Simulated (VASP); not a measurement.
Write the native input for VASP 6.6.1 that does the following.

- Task: single point
- Functional: BLYP
- Dispersion: D3(BJ)
- Potentials or basis: VASP PAW PBE potentials, release 64 (Rb_sv)
- Cutoff: 400 eV
- k mesh: 7 × 7 × 7
- Occupations: tetrahedron, width 0.05 eV
- Spin: no spin polarisation
- Dipole correction: no
- k mesh for the DOS: 11 × 11 × 11
- Occupations for the DOS: tetrahedron
- Further INCAR settings: ALGO = Normal; EDIFF = 1e-06; NBANDS = 10

The system is Rb.

```
Rb
1.0
    -3.18265    3.18265    2.94171
     3.18265   -3.18265    2.94171
     3.18265    3.18265   -2.94171
Rb
1
Direct
  0.00000 0.00000 0.00000
```

These files were run (other wordings do the same):

POSCAR

```
Rb
1.0
   -3.1826514250      3.1826514250      2.9417138100
    3.1826514250     -3.1826514250      2.9417138100
    3.1826514250      3.1826514250     -2.9417138100
Rb
1
Direct
    0.0000000000      0.0000000000      0.0000000000
```

INCAR.step1

```
SYSTEM = Rb
PREC     = Accurate       ! precision mode
ENCUT    = 400            ! plane-wave cutoff, eV
EDIFF    = 1E-6           ! SCF threshold, eV
ISMEAR   = -5             ! smearing method
SIGMA    = 0.05           ! smearing width, eV
LREAL    = .False.        ! projectors in reciprocal space
LASPH    = .True.         ! aspherical terms in the spheres
NELM     = 120            ! most SCF steps
ALGO     = Normal         ! electronic algorithm
ISIF     = 2              ! what is computed and relaxed
LWAVE    = .False.        ! write WAVECAR
LCHARG   = .True.         ! write CHGCAR
GGA      = B5             ! functional
ALDAX    = 1.0          
AGGAX    = 1.0          
AGGAC    = 1.0          
ALDAC    = 0.0          
IVDW     = 12             ! dispersion correction
VDW_S6   = 1.0          
VDW_S8   = 2.6996       
VDW_A1   = 0.4298       
VDW_A2   = 4.2359       
NBANDS   = 10             ! bands
GGA_COMPAT= .False.      
NEDOS    = 2001           ! points of the DOS
LORBIT   = 11             ! projections on sites
```

KPOINTS.step1

```
regular mesh
0
Gamma
  7 7 7
  0 0 0
```

INCAR.step2

```
SYSTEM = Rb
PREC     = Accurate       ! precision mode
ENCUT    = 400            ! plane-wave cutoff, eV
EDIFF    = 1E-6           ! SCF threshold, eV
ISMEAR   = -5             ! smearing method
SIGMA    = 0.05           ! smearing width, eV
LREAL    = .False.        ! projectors in reciprocal space
LASPH    = .True.         ! aspherical terms in the spheres
NELM     = 120            ! most SCF steps
ALGO     = Normal         ! electronic algorithm
ISIF     = 2              ! what is computed and relaxed
LWAVE    = .False.        ! write WAVECAR
LCHARG   = .False.        ! write CHGCAR
GGA      = B5             ! functional
ALDAX    = 1.0          
AGGAX    = 1.0          
AGGAC    = 1.0          
ALDAC    = 0.0          
IVDW     = 12             ! dispersion correction
VDW_S6   = 1.0          
VDW_S8   = 2.6996       
VDW_A1   = 0.4298       
VDW_A2   = 4.2359       
LORBIT   = 11             ! projections on sites
NBANDS   = 10             ! bands
NEDOS    = 2001           ! points of the DOS
ICHARG   = 11             ! starting density
GGA_COMPAT= .False.
```

KPOINTS.step2

```
regular mesh
0
Gamma
  11 11 11
  0 0 0
```

Potentials or basis: VASP PAW PBE potentials, release 64 (Rb_sv).

The run is started by

```bash
$ cat potpaw_PBE.64/Rb_sv/POTCAR > POTCAR
$ cp INCAR.step1 INCAR
$ cp KPOINTS.step1 KPOINTS
$ mpirun -np 1 vasp_std > vasp.out
$ cp INCAR.step2 INCAR
$ cp KPOINTS.step2 KPOINTS
$ mpirun -np 1 vasp_std > vasp.out
```

Results of the run:

```
Valence electrons inside the program's atomic spheres : Rb 7.32
Dispersion energy per atom                            : -0.197 eV
```

Caveat: three body term missing.

Run time: 2.7 min on 1 thread of AMD EPYC 7R43 64-Core Processor (Zen 3) (shared host), peak memory 0.22 GiB.
